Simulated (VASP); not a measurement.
A run of VASP 6.6.1 is set up as follows.

Contents of INCAR:

```
SYSTEM = Fe
ALGO = Normal
EDIFF = 1E-8
ENCUT = 520
GGA = PE
ISIF = 2
ISMEAR = -1
LASPH = .True.
LCHARG = .False.
LEFG = .True.
LREAL = .False.
LWAVE = .False.
NBANDS = 15
NELM = 80
PREC = Accurate
SIGMA = 0.08
```

The input KPOINTS:

```
k-points
0
Gamma
  17 17 10
  0 0 0
```

The input POSCAR:

```
Fe
1.0
    2.4012595311      0.0000000000      0.0000000000
   -1.2006297656      2.0795517550      0.0000000000
    0.0000000000      0.0000000000      3.7900100715
Fe
2
Direct
    0.3333333333      0.6666666667      0.2500000000
    0.6666666667      0.3333333333      0.7500000000
```

Potentials or basis: VASP PAW PBE potentials, release 64 (Fe).

The run is started by

```sh
$ cat potpaw_PBE.64/Fe/POTCAR > POTCAR
$ mpirun -np 1 vasp_std > vasp.out
```

**Question.** Predict the band gap on the k mesh.

**Answer.** Zero (band 8 reaches 8.71 eV, above the bottom of band 9 at 6.69 eV).

**Question.** Predict the pressure.

**Answer.** 25.1 GPa.

Stress tensor (GPa, compression positive):
```
24.46  0.00  0.00
 0.00 24.46  0.00
 0.00  0.00 26.26
```

Caveat: without QUAD_EFG the Cq values of the log hold for a quadrupole moment of 1 mb, not for the nuclei; the run has no spin polarisation. Spin polarisation is off, so any magnetic state and its effect on volume and gap are missing.

The VASP run behind this (2 atoms in its input) needed 31 s of wall time on one MPI rank of Intel Xeon Platinum 8488C (Sapphire Rapids). The host was shared with other jobs, which can slow a run.
